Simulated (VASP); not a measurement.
Crystal: Ga.

```
Ga
1.0
    -1.68798    1.68798    1.68798
     1.68798   -1.68798    1.68798
     1.68798    1.68798   -1.68798
Ga
1
Direct
  0.00000 0.00000 0.00000
```

This isn't the form of Ga at room conditions, which is orthorhombic.

Base run:

- Program: VASP 6.6.1
- Functional: PBE
- Potentials or basis: VASP PAW PBE potentials, release 64 (Ga_d)
- Cutoff: 400 eV
- k mesh: 24 × 24 × 24
- Occupations: fermi-dirac, width 0.03 eV
- Spin: no spin polarisation

Its results: band gap on the k mesh zero (an odd number of electrons rules out a gap without spin polarisation); pressure -0.4 GPa.

After a change of settings the same cell gave: band gap on the k mesh zero (an odd number of electrons rules out a gap without spin polarisation); pressure -2.0 GPa. Which change was it?
A. cutoff from 400 eV to 500 eV; k mesh from 24 × 24 × 24 to 8 × 8 × 8; further incar settings from ALGO = Normal; EDIFF = 1e-08; NBANDS = 12 to ALGO = Normal; EDIFF = 1e-06; NBANDS = 12
B. k mesh from 24 × 24 × 24 to 5 × 5 × 5
C. cutoff from 400 eV to 500 eV; k mesh from 24 × 24 × 24 to 13 × 13 × 13; further incar settings from ALGO = Normal; EDIFF = 1e-08; NBANDS = 12 to ALGO = Normal; EDIFF = 1e-06; NBANDS = 12

B.

Caveats: some runs use coarse meshes.

Cost: 4 timed runs behind this took 2.6 to 36 s of wall time each, on one MPI rank of Intel Xeon Platinum 8375C (Ice Lake). Launch command: `mpirun -np 1 vasp_std > vasp.out`. The hosts were shared with other jobs, which can slow a run.
